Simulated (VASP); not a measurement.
# AsC (C2/m) in VASP: single point with PBE

Aim: the single point of AsC with PBE.

All numbers are computed with VASP 6.6.1; they aren't measurements. Logs are shortened: lines on timing, memory, paths and dates and some standing lists are left out, and cuts for length are marked.

### Step 1. The cell of the first run

The typed cell holds 4 atoms: a = 3.634 Å, b = 3.909 Å, c = 7.455 Å, α = 80.41°, β = 75.90°, γ = 117.70°.

### Step 2. Single point, PBE

Contents of INCAR:

```
ALGO     = Normal         # electronic algorithm
EDIFF    = 1E-6           # SCF threshold, eV
ENCUT    = 600            # plane-wave cutoff, eV
GGA      = PE             # functional
GGA_COMPAT= F            
ISIF     = 2              # what is computed and relaxed
ISMEAR   = -1             # smearing method
LASPH    = T              # aspherical terms in the spheres
LCHARG   = F              # write CHGCAR
LREAL    = F              # projectors in reciprocal space
LWAVE    = F              # write WAVECAR
NBANDS   = 17             # bands
NELM     = 120            # most SCF steps
PREC     = Accurate       # precision mode
SIGMA    = 0.0244         # smearing width, eV
```

Contents of KPOINTS:

```
k-points
0
Gamma
  7 7 7
```

Contents of POSCAR:

```
AsC
1.0
    0.0000000000      3.6336270000      0.0000000000
    3.4610080000     -1.8168130000      0.0000000000
    2.3566360000      1.8168130000     -6.8357060000
C As
2 2
Direct
    0.5000000000      0.7500000000      0.7500000000
    0.5000000000      0.2500000000      0.2500000000
    0.0000000000      0.0000000000      0.0000000000
    0.0000000000      0.5000000000      0.5000000000
```

Potentials or basis: VASP PAW PBE potentials, release 64 (C, As).

The run is started by

```sh
cat potpaw_PBE.64/C/POTCAR potpaw_PBE.64/As/POTCAR > POTCAR
mpirun -np 1 vasp_std > vasp.out
```

OUTCAR:

```text
EDIFF = 1E-6
   ENCUT = 600
   GGA = PE
   ISIF = 2
   ISMEAR = -1
   LASPH = T
   LREAL = F
   NELM = 120
   PREC = Accurate

 ion  position               nearest neighbor table
   1  0.500  0.750  0.750-
   2  0.500  0.250  0.250-
   3  0.000  0.000  0.000-
   4  0.000  0.500  0.500-

  LATTYP: Found a base centered monoclinic cell.
 ALAT       =     6.9220160000
 B/A-ratio  =     0.5249376771
 C/A-ratio  =     1.0003360491
 COS(beta)  =    -0.1594912525

  Lattice vectors:

 A1 = (   3.4610080000,   1.8168140000,   0.0000000000)
 A2 = (   3.4610080000,  -1.8168130000,   0.0000000000)
 A3 = (  -1.1043720000,  -0.0000010000,  -6.8357060000)

Analysis of symmetry for initial positions (statically):
=====================================================================
 Subroutine PRICEL returns following result:

  LATTYP: Found a base centered monoclinic cell.
 ALAT       =     6.9220160000
 B/A-ratio  =     0.5249376771
 C/A-ratio  =     0.6483792317
 COS(beta)  =    -0.6481200427

  Lattice vectors:

 A1 = (  -3.4610080000,  -1.8168140000,  -0.0000000000)
 A2 = (  -3.4610080000,   1.8168130000,  -0.0000000000)
 A3 = (   2.9088220000,   0.0000000000,  -3.4178530000)

   2 primitive cells build up your supercell.

 Routine SETGRP: Setting up the symmetry group for a
 base centered monoclinic supercell.

 Subroutine GETGRP returns: Found  4 space group operations
 (whereof  4 operations were pure point group operations)
 out of a pool of  4 trial point group operations.

The static configuration has the point symmetry C_2h.

Analysis of symmetry for dynamics (positions and initial velocities):
=====================================================================
 Subroutine PRICEL returns following result:

  LATTYP: Found a base centered monoclinic cell.
 ALAT       =     6.9220160000
 B/A-ratio  =     0.5249376771
 C/A-ratio  =     0.6483792317
 COS(beta)  =    -0.6481200427

  Lattice vectors:

 A1 = (  -3.4610080000,  -1.8168140000,  -0.0000000000)
 A2 = (  -3.4610080000,   1.8168130000,  -0.0000000000)
 A3 = (   2.9088220000,   0.0000000000,  -3.4178530000)

   2 primitive cells build up your supercell.

 Routine SETGRP: Setting up the symmetry group for a
 base centered monoclinic supercell.

 Subroutine GETGRP returns: Found  4 space group operations
 (whereof  4 operations were pure point group operations)
 out of a pool of  4 trial point group operations.

The dynamic configuration has the point symmetry C_2h.

 Subroutine INISYM returns: Found  4 space group operations
 (whereof  4 operations are pure point group operations),
 and found     2 'primitive' translations

----------------------------------------------------------------------------------------

                                     Primitive cell

  volume of cell :      42.9830

  direct lattice vectors                    reciprocal lattice vectors
    -3.461008000 -1.816814000 -0.000000000    -0.144466543 -0.275207114 -0.122950712
    -3.461008000  1.816813000 -0.000000000    -0.144466623  0.275207114 -0.122950780
     2.908822000  0.000000000 -3.417853000     0.000000000  0.000000000 -0.292581337

  length of vectors
     3.908885965  3.908885500  4.488091416     0.334255015  0.334255075  0.292581337

  position of ions in fractional coordinates (direct lattice)
     0.500000000  0.500000000  0.500000000
     0.000000000  0.000000000  0.000000000

  ion indices of the primitive-cell ions
   primitive index   ion index
                 1           1
                 2           3

----------------------------------------------------------------------------------------

 KPOINTS: k-points

Automatic generation of k-mesh.
 Grid dimensions read from file:
 generate k-points for:    7    7    7

 Generating k-lattice:

  Cartesian coordinates                     Fractional coordinates (reciprocal lattice)
     0.020638078  0.039315302  0.017564387     0.142857143  0.000000000  0.000000000
     0.041276167  0.000000000  0.014230118     0.000000000  0.142857143  0.000000000
     0.000000000  0.000000000 -0.020898667     0.000000000  0.000000000  0.142857143

  Length of vectors
     0.047750716  0.043660259  0.020898667

  Shift w.r.t. Gamma in fractional coordinates (k-lattice)
     0.000000000  0.000000000  0.000000000

 Subroutine IBZKPT returns following result:
 ===========================================

 Found    100 irreducible k-points:

 Following reciprocal coordinates:
            Coordinates               Weight
  0.000000  0.000000  0.000000      1.000000
  0.142857 -0.000000  0.000000      4.000000
  0.285714 -0.000000  0.000000      4.000000
  0.428571  0.000000 -0.000000      4.000000
  0.000000  0.142857  0.000000      2.000000
  0.142857  0.142857 -0.000000      4.000000
[... 16 lines left out ...]
 -0.428571  0.428571  0.000000      4.000000
 -0.285714  0.428571  0.000000      4.000000
 [... further k-points ...]
   k-points           NKPTS =    100   k-points in BZ     NKDIM =    100   number of bands    NBANDS=     17
   number of dos      NEDOS =    301   number of ions     NIONS =      4
   total plane-waves  NPLWV =  57600
   dimension x,y,z NGX =    30 NGY =   32 NGZ =   60
   dimension x,y,z NGXF=    60 NGYF=   64 NGZF=  120
   ions per type =               2   2
   NGX,Y,Z   is equivalent  to a cutoff of  13.73, 13.61, 13.38 a.u.
   NGXF,Y,Z  is equivalent  to a cutoff of  27.45, 27.22, 26.76 a.u.
 SYSTEM =  unknown system
   PREC   = accura    normal or accurate (medium, high low for compatibility)
   ISTART =      0    job   : 0-new  1-cont  2-samecut
   ICHARG =      2    charge: 1-file 2-atom 10-const
   ISPIN  =      1    spin polarized calculation?
   LNONCOLLINEAR =      F non collinear calculations
   LSORBIT =      F    spin-orbit coupling
   LASPH  =      T    aspherical Exc in radial PAW
   ENCUT  =  600.0 eV  44.10 Ry    6.64 a.u.   7.26  7.81 14.89*2*pi/ulx,y,z
   NELM   =    120;   NELMIN=  2; NELMDL= -5     # of ELM steps
   EDIFF  = 0.1E-05   stopping-criterion for ELM
   LREAL  =      F    real-space projection
   EDIFFG = 0.1E-04   stopping-criterion for IOM
   NSW    =      0    number of steps for IOM
   IBRION =     -1    ionic relax: 0-MD 1-quasi-New 2-CG
   NFREE  =      0    steps in history (QN), initial steepest desc. (CG)
   ISIF   =      2    stress and relaxation
   ISYM   =      2    0-nonsym 1-usesym 2-fastsym
   POTIM  = 0.5000    time-step for ionic-motion
   TEBEG  =    0.0;   TEEND  =   0.0 temperature during run
   PSTRESS=    0.0 pullay stress
   NELECT =      18.0000    total number of electrons
   NUPDOWN=      -1.0000    fix difference up-down
   EMIN   =  10.00;   EMAX   =-10.00  energy-range for DOS
   EFERMI =   0.00;   METHOD = LEGACY
   ISMEAR =    -1;   SIGMA  =   0.02  broadening in eV -4-tet -1-fermi 0-gaus
   EFERMI_NEDOS =   21; number of points for ismear=-14 and -15
   IALGO  =     38    algorithm
   IMIX   =      4    mixing-type and parameters
     AMIX     =   0.40;   BMIX     =  1.00
     AMIX_MAG =   1.60;   BMIX_MAG =  1.00
  volume/ion in A,a.u.               =      21.49       145.03
  Fermi-wavevector in a.u.,A,eV,Ry     =   0.972128  1.837056 12.857959  0.945033
  Thomas-Fermi vector in A             =   2.102402
   LORBIT       =      0    0 simple, 1 ext, 2 COOP (PROOUT), +10 PAW based schemes
   GGA     = PE    functional components
   LHFCALC =     F    Hartree Fock is set to
   AEXX    =    0.0000 exact exchange contribution
   IVDW    =     0    specifies the selected vdW correction
   LEPSILON=     F    determine dielectric tensor
   LRPA    =     F    only Hartree local field effects (RPA)
 non-spin polarized calculation
  energy-cutoff  :      600.00
  volume of cell :       85.97
 maximum number of plane-waves:      2898
 NGX is ok and might be reduce to    30

 number of electron      18.0000000 magnetization

 Free energy of the ion-electron system (eV)
  ---------------------------------------------------
  ext. energy  EPLUGINS =         0.00000000
  ---------------------------------------------------
  free energy    TOTEN  =       -16.20647725 eV

  energy without entropy =      -16.19932849  energy(sigma->0) =      -16.20290287

 E-fermi :   1.7024     XC(G=0):  -9.1075

 val. band max:        1.6976025708   @ k =  -0.1429   0.4286   0.0000
 cond. band min:       1.7101609750   @ k =  -0.1429   0.2857   0.2857
 fundamental gap:      0.0125584042
 Fermi energy:         1.7024467138

 k-point     1 :       0.0000    0.0000    0.0000
  band No.  band energies     occupation
      1     -10.4517      2.00000
      2      -8.5912      2.00000
      3      -7.4024      2.00000
      4      -4.0419      2.00000
      5       0.3328      2.00000
      6       0.8452      2.00000
[... 9 lines left out ...]
     16       6.3580      0.00000
     17       9.1848      0.00000

 k-point     2 :       0.1429   -0.0000    0.0000
  band No.  band energies     occupation
      1     -10.2005      2.00000
      2      -8.6417      2.00000
      3      -7.0226      2.00000
      4      -4.4326      2.00000
      5       0.5820      2.00000
      6       0.6434      2.00000
[... 9 lines left out ...]
     16       5.7802      0.00000
     17       9.7684      0.00000

 k-point     3 :       0.2857   -0.0000    0.0000
  band No.  band energies     occupation
      1      -9.4756      2.00000
      2      -8.6069      2.00000
      3      -6.2299      2.00000
      4      -5.4295      2.00000
      5      -1.1349      2.00000
      6      -0.1076      2.00000
[... 9 lines left out ...]
     16       5.8356      0.00000
     17       9.3780      0.00000

 k-point     4 :       0.4286    0.0000   -0.0000
  band No.  band energies     occupation
      1      -8.4854      2.00000
      2      -8.4218      2.00000
      3      -6.6910      2.00000
      4      -5.5653      2.00000
      5      -2.2151      2.00000
      6      -0.7247      2.00000
[... 9 lines left out ...]
     16       6.8342      0.00000
     17       7.7487      0.00000

 k-point     5 :       0.0000    0.1429    0.0000
  band No.  band energies     occupation
      1     -10.2271      2.00000
      2      -8.6059      2.00000
      3      -7.0899      2.00000
      4      -4.6349      2.00000
      5      -0.0798      2.00000
      6       0.5877      2.00000
[... 9 lines left out ...]
     16       5.1854      0.00000
     17      10.0012      0.00000

 k-point     6 :       0.1429    0.1429   -0.0000
  band No.  band energies     occupation
      1      -9.7252      2.00000
      2      -8.6666      2.00000
      3      -6.4837      2.00000
      4      -5.3593      2.00000
      5      -1.0711      2.00000
      6      -0.1408      2.00000
[... 9 lines left out ...]
     16       6.3617      0.00000
     17      10.3478      0.00000
[... 281 lines left out ...]
 k-point    21 :       0.2857    0.4286    0.0000
  band No.  band energies     occupation
      1      -8.2833      2.00000
      2      -7.9209      2.00000
      3      -6.8627      2.00000
      4      -6.4688      2.00000
      5      -1.6315      2.00000
      6      -1.5669      2.00000
[... 9 lines left out ...]
     16       6.9154      0.00000
     17      10.6751      0.00000

 k-point    22 :       0.4286    0.4286    0.0000
  band No.  band energies     occupation
      1      -8.2830      2.00000
      2      -8.2083      2.00000
      3      -6.6710      2.00000
      4      -5.9822      2.00000
      5      -1.5635      2.00000
      6      -1.0761      2.00000
[... 9 lines left out ...]
     16       6.8291      0.00000
     17       9.2042      0.00000

 k-point    23 :      -0.4286    0.4286    0.0000
  band No.  band energies     occupation
      1      -8.7744      2.00000
      2      -8.0707      2.00000
      3      -6.5759      2.00000
      4      -5.8232      2.00000
      5      -1.6163      2.00000
      6      -0.6530      2.00000
[... 9 lines left out ...]
     16       5.7752      0.00000
     17       9.0796      0.00000

 k-point    24 :      -0.2857    0.4286    0.0000
  band No.  band energies     occupation
      1      -9.0852      2.00000
      2      -8.0437      2.00000
      3      -6.5217      2.00000
      4      -5.9764      2.00000
      5      -1.6291      2.00000
      6      -1.1604      2.00000
[... 9 lines left out ...]
     16       6.5569      0.00000
     17      10.2514      0.00000

 [... further k-points ...]

------------------------ aborting loop because EDIFF is reached ----------------------------------------

  FORCE on cell =-STRESS in cart. coord.  units (eV):
  Direction    XX          YY          ZZ          XY          YZ          ZX
  --------------------------------------------------------------------------------------
  -------------------------------------------------------------------------------------
  Total      -13.0751493     -8.9573101    -13.3163963     -0.0000019     -0.0000016      0.2246984
  in kB     -243.6861888   -166.9405620   -248.1823951     -0.0000347     -0.0000299      4.1877831
  external PRESSURE =    -219.6030486 kB  Pullay stress =       0.0000000 kB

 VOLUME and BASIS-vectors are now :
 -----------------------------------------------------------------------------
  energy-cutoff  :      600.00
  volume of cell :       85.97
      direct lattice vectors                 reciprocal lattice vectors
     0.000000000  3.633627000  0.000000000     0.144466543  0.275207114  0.122950712
     3.461008000 -1.816813000  0.000000000     0.288933166  0.000000000  0.099610823
     2.356636000  1.816813000 -6.835706000     0.000000000  0.000000000 -0.146290668

 POSITION                                       TOTAL-FORCE (eV/Angst)
 -----------------------------------------------------------------------------------
      4.36323      1.81681     -5.12678         0.000000      0.000000      0.000000
      1.45441      1.81681     -1.70893        -0.000000     -0.000000     -0.000000
      0.00000      0.00000      0.00000         0.000000     -0.000000     -0.000000
      2.90882      0.00000     -3.41785         0.000000     -0.000000     -0.000000
 -----------------------------------------------------------------------------------
    total drift:                                0.000000      0.000000     -0.000000

  FREE ENERGIE OF THE ION-ELECTRON SYSTEM (eV)
  ---------------------------------------------------
  free  energy   TOTEN  =       -16.2064772496 eV

  energy  without entropy=      -16.1993284909  energy(sigma->0) =      -16.20290287
```

Wall time 2 min (1 thread of Intel Xeon 8481C, shared host); peak memory 0.33 GiB.

Results:

```yaml
Free_energy: -16.2065 eV
Pressure: -22.0 GPa
Band_gap_on_the_k_mesh: zero (bands 9 and 10 overlap by 1.95 eV)
```

Levels at points of the mesh, in eV from the Fermi level:
```tsv
k point	band 7	band 8	band 9	band 10	band 11	band 12
(0.00, 0.00, 0.00)	0.27	0.68	0.73	0.74	1.01	1.19
```

Caveat: the stress differs along the axes, from -25 to -17 GPa.
